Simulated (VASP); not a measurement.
**Ga4AsP3: relaxation of volume and atoms at fixed shape with PBEsol**

Crystal: Ga4AsP3.

```xyz
64
Lattice="10.9877 0.0000 0.0000 0.0000 10.9877 0.0000 0.0000 0.0000 10.9877" Properties=species:S:1:pos:R:3 pbc="T T T"
Ga   10.9672    0.0025    0.0175
Ga   10.9875    0.0246    5.5274
Ga   10.9647    5.5093   10.9790
Ga    0.0275    5.4874    5.5116
Ga    5.5034   10.9861   10.9453
Ga    5.5096   10.9787    5.4531
Ga    5.5041    5.4917    0.0099
Ga    5.4840    5.4877    5.4830
Ga    2.7480    2.7401    0.0214
Ga    2.7321    2.7427    5.4732
Ga    2.7678    8.2006    0.0248
Ga    2.7587    8.2478    5.5336
Ga    8.2054    2.7619    0.0123
Ga    8.2337    2.7567    5.4977
Ga    8.2040    8.2318   10.9762
Ga    8.2771    8.2472    5.5028
Ga    2.7274   10.9673    2.7437
Ga    2.7450    0.0175    8.2425
Ga    2.7464    5.4822    2.7178
Ga    2.7504    5.4830    8.2291
Ga    8.2315    0.0017    2.6969
Ga    8.2671   10.9822    8.2453
Ga    8.1928    5.4732    2.7422
Ga    8.2456    5.5150    8.2200
Ga    0.0099    2.7214    2.7378
Ga   10.9852    2.7530    8.2262
Ga   10.9565    8.2344    2.7306
Ga    0.0054    8.2522    8.2675
Ga    5.4990    2.7657    2.7750
Ga    5.5542    2.7373    8.2351
Ga    5.4803    8.2453    2.7410
Ga    5.4746    8.2218    8.2433
As    1.3561    1.3775    1.3462
As    1.3563    6.9246    6.8794
As    4.1558    4.1201    1.4317
As    4.1154    9.5988    6.8516
As    9.6048    9.5947    6.8881
As    4.0700    6.8390    4.1371
As    1.3464    9.6277    4.1284
As    6.8996    4.1516    9.6432
P     1.3354    1.3685    6.8965
P     1.3713    6.8579    1.3438
P     6.8675    1.3808    1.3752
P     6.8776    1.3218    6.8707
P     6.8519    6.8592    1.3524
P     6.8776    6.8750    6.8587
P     4.0906    4.1173    6.8637
P     4.1030    9.6159    1.3754
P     9.6366    4.0882    1.3499
P     9.6021    4.1176    6.8643
P     9.5971    9.6154    1.4034
P     4.1398    1.4008    4.1328
P     4.1105    1.3721    9.5956
P     4.1124    6.8490    9.6370
P     9.6221    1.3812    4.1324
P     9.6243    1.3900    9.5757
P     9.6184    6.8530    4.1297
P     9.6257    6.8593    9.5908
P     1.3826    4.1115    4.1231
P     1.3636    4.1434    9.6362
P     1.4164    9.6157    9.6182
P     6.8952    4.1213    4.1016
P     6.8751    9.5771    4.1092
P     6.8784    9.6125    9.5981
```

```
Program                : VASP 6.6.1
Task                   : relaxation of volume and atoms at fixed shape
Functional             : PBEsol
Potentials or basis    : VASP PAW PBE potentials, release 64 (Ga_d, As, P)
Cutoff                 : 500 eV
k mesh                 : 1 × 1 × 1, shifted
Occupations            : fermi-dirac, width 0.05 eV
Spin                   : no spin polarisation
Dipole correction      : no
Further INCAR settings : LREAL = Auto; ALGO = Normal; EDIFF = 1e-07; ISYM = -1; IBRION = 2; EDIFFG = -0.03; NSW = 100; ISIF = 8
```

* Relaxed volume: 20.70 Å³/atom
* Relaxed cell: a = 10.983 Å, b = 10.983 Å, c = 10.983 Å, α = 90.00°, β = 90.00°, γ = 90.00°
* Space group after relaxing (to 0.1 Å): P1 (No. 1)
* Energy gained by relaxing: 15.5 meV/atom
* Ionic steps: 12
* Pressure after relaxing: 0.0 GPa
* Largest force after relaxing: 0.021 eV/Å
* Band gap on the k mesh: 1.73 eV

Forces on the atoms (eV/Å):
```
Ga   0.004 -0.003 -0.005
Ga   0.010 -0.012 -0.009
Ga   0.006 -0.005  0.002
Ga   0.001  0.003  0.006
Ga   0.000  0.002  0.006
Ga  -0.008  0.005  0.008
Ga  -0.009  0.004  0.012
Ga   0.006  0.004  0.018
Ga   0.002  0.009 -0.002
Ga  -0.001  0.009 -0.004
Ga  -0.003  0.011 -0.007
Ga  -0.009 -0.003 -0.012
Ga   0.004 -0.004  0.004
Ga  -0.002 -0.004  0.007
Ga   0.007 -0.004 -0.003
Ga  -0.006 -0.003  0.013
Ga   0.001 -0.003  0.006
Ga  -0.011 -0.018  0.001
Ga   0.007 -0.002  0.007
Ga  -0.001  0.005  0.000
Ga   0.007  0.001  0.012
Ga   0.001  0.004  0.000
Ga   0.002  0.007 -0.008
Ga  -0.003 -0.004  0.001
Ga   0.000  0.007  0.002
Ga  -0.002 -0.005 -0.005
Ga   0.013  0.006  0.009
Ga  -0.002 -0.003 -0.016
Ga  -0.008  0.002 -0.013
Ga  -0.017  0.000  0.002
Ga   0.000  0.004 -0.006
Ga   0.006 -0.006 -0.004
As   0.009 -0.009  0.010
As   0.000 -0.007 -0.005
As  -0.011  0.002 -0.008
As   0.003  0.000  0.002
As   0.000  0.003 -0.011
As   0.010  0.000 -0.005
As   0.010 -0.004 -0.001
As  -0.007 -0.008  0.006
P    0.004 -0.007 -0.009
P    0.011  0.000 -0.001
P    0.006  0.005 -0.002
P   -0.006  0.004  0.000
P    0.006  0.007  0.001
P   -0.001  0.000  0.013
P   -0.006  0.006  0.000
P   -0.006 -0.001  0.002
P   -0.002  0.003 -0.008
P   -0.004 -0.004 -0.002
P    0.004  0.004  0.007
P   -0.001  0.012  0.003
P   -0.006 -0.011  0.001
P   -0.001  0.008 -0.003
P    0.006 -0.001  0.010
P   -0.001  0.007 -0.002
P    0.001  0.004  0.001
P    0.011 -0.008 -0.002
P    0.004  0.009 -0.005
P   -0.004  0.003 -0.008
P   -0.010 -0.016 -0.006
P   -0.007  0.000 -0.002
P   -0.004  0.004  0.005
P   -0.002 -0.005  0.001
```

Stress tensor (GPa, compression positive):
```
 0.00 -0.75 -0.74
-0.75  0.00 -0.75
-0.74 -0.75  0.00
```

The path:
```
step  energy change (eV)  largest force (eV/Å)  pressure (GPa)  volume (Å³)
   1              0.0000                1.2006            0.16      1326.55
   2             -0.7459                0.4485           -0.27      1330.42
   3             -0.8191                0.4964           -0.38      1332.11
   4             -0.9348                0.1859            0.17      1322.42
   5             -0.9470                0.1897            0.44      1317.84
   6             -0.9788                0.1334           -0.14      1327.22
   7             -0.9788                0.1348           -0.11      1326.86
   8             -0.9869                0.0599           -0.01      1325.15
   9             -0.9876                0.0708            0.03      1324.41
  10             -0.9909                0.0463            0.01      1324.79
  11             -0.9922                0.0444           -0.01      1325.19
  12             -0.9940                0.0205            0.00      1325.00
```

Levels at points of the mesh, in eV from the valence-band top:
```csv
k point,band 285,band 286,band 287,band 288,band 289,band 290,band 291,band 292
"(0.25, 0.25, 0.25)",-0.51,-0.47,-0.01,0.00,1.73,1.87,1.90,1.92
```

Wall time 43 min on 4 MPI ranks on Intel(R) Xeon(R) Platinum 8259CL CPU @ 2.50GHz (Skylake/Cascade Lake), on a shared host, peak memory 0.47 GiB a rank.

Caveat: the PAW data sets were made with another functional, which shifts forces and pressure a little; a shifted mesh leaves out Γ, where band edges can lie. A k mesh can miss the band edges.
